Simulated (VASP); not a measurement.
Mg, 1 atom in the cell. The structure is trigonal, space group R-3m (No. 166). Conventional cell: a = 4.114 Å, b = 4.114 Å, c = 2.634 Å, α = 90.00°, β = 90.00°, γ = 120.00°. Mg (site symmetry -3m) has 14 Mg at 2.53 to 2.95 Å within 3.3 Å.  This cell differs from its parent crystal: equal xy, yz and zx shear strains of +3 %.

| Item | Value |
| --- | --- |
| Program | VASP 6.6.1 |
| Task | electric field gradients |
| Functional | PBEsol |
| Potentials or basis | VASP PAW PBE potentials, release 64 (Mg) |
| Cutoff | 520 eV |
| k mesh | 16 × 16 × 16 |
| Occupations | fermi-dirac, width 0.05 eV |
| Spin | no spin polarisation |
| Dipole correction | no |
| Further INCAR settings | ALGO = Normal; EDIFF = 1e-08; NBANDS = 7 |

Potentials or basis: VASP PAW PBE potentials, release 64 (Mg).

Launch:

```sh
$ cat potpaw_PBE.64/Mg/POTCAR > POTCAR
$ mpirun -np 1 vasp_std > vasp.out
```

Hardware: 1 thread of Intel Xeon 8481C, with other jobs on the host.

Question: How long does it take, and how much memory?

Answer: Wall time 23 s on 1 thread of Intel Xeon 8481C, on a shared host, peak memory 0.15 GiB. Counts: scf iterations 12, k points 417.
